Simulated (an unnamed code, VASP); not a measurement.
# MoS2: VASP beside the unnamed code

```
Mo S
1.0
     3.18388    0.00000    0.00000
    -1.59194    2.75732    0.00000
     0.00000    0.00000   30.57252
Mo S
1 2
Direct
  0.33333 0.66667 0.29438
  0.66667 0.33333 0.34516
  0.66667 0.33333 0.24360
```

Alike in both runs: task single point; functional LDA; k mesh 12 × 12 × 1; no spin polarisation.

```csv
,VASP,unnamed code
version,VASP 6.6.1,unnamed code
potentials or method,"VASP PAW LDA potentials, release 64 (Mo_sv, S)","plane waves, PAW"
plane-wave cutoff (eV),520,420
occupations,"gaussian, width 0.01 eV",fixed
valence electrons in the cell,26,26
```

```tsv
	VASP	unnamed code	unnamed code less VASP
gap on the k mesh at the Fermi level (eV)	1.60	1.59	-0.012
rms of the force components (eV/Å)	0.187	0.195	+0.0080
```

LDA's correlation is that of Perdew and Zunger in VASP and of Perdew and Wang (1992) in the unnamed code. Atom by atom the forces differ by 0.008 eV/Å (rms over components).

Time and hardware:

|  | VASP | unnamed code |
| --- | --- | --- |
| wall time | not given | 3.2 s |
| run on | 1 core | 4 threads |
| processor | Intel Xeon Platinum 8259CL (Skylake/Cascade Lake) | Arm Neoverse V2 |
| launch command | `mpirun -np 1 vasp_std > vasp.out` | `dft run input.yaml --threads 4 --pin off --max-ram 7372MiB --backend cpu --events-out ev --progress --plain --runs-dir out` |

Each run was timed once on a shared host, so it is rough. A run may also have computed things that aren't shown. The unnamed code was a development build. These times show the scale of the cost.
